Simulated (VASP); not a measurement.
The system is NbAs.

```
Nb As
1.0
    -1.72585    1.72585    5.89840
     1.72585   -1.72585    5.89840
     1.72585    1.72585   -5.89840
Nb As
2 2
Direct
  0.75000 0.75000 0.00000
  0.50000 0.00000 0.50000
  0.16600 0.16600 0.00000
  0.91600 0.41600 0.50000
```

This cell differs from its parent crystal: zz strain of +1 %.

Base run:

| Item | Value |
| --- | --- |
| Program | VASP 6.6.1 |
| Functional | LDA |
| Potentials or basis | VASP PAW LDA potentials, release 64 (Nb_sv, As) |
| Cutoff | 520 eV |
| k mesh | 15 × 15 × 15 |
| Occupations | fermi-dirac, width 0.08 eV |
| Spin | no spin polarisation |

Its results: band gap on the k mesh zero (bands 18 and 19 overlap by 0.05 eV); pressure -6.7 GPa; largest force 0.207 eV/Å.

Q: The run is repeated on the same cell with these changes: potentials or basis from VASP PAW LDA potentials, release 64 (Nb_sv, As) to VASP PAW LDA potentials, release 64 (Nb_sv, As_d); cutoff from 520 eV to 400 eV; further incar settings from ALGO = Normal; EDIFF = 1e-06; NBANDS = 26 to ALGO = Normal; EDIFF = 1e-08; NBANDS = 36; valence electrons from 36 to 56. What comes out?

A: Band gap on the k mesh zero (bands 28 and 29 overlap by 0.04 eV); pressure -7.1 GPa; largest force 0.207 eV/Å.

Caveats: the cell stands under tension.

Of two timed runs behind this (inputs of 4 atoms), the shorter needed 23 min of wall time and the longer 31 min, on one MPI rank of AMD EPYC 9755 or Intel Xeon Platinum 8259CL (Skylake/Cascade Lake). For example: LDA single point, 31 min. Launch command: `mpirun -np 1 vasp_std > vasp.out`. The hosts were shared with other jobs, which can slow a run.
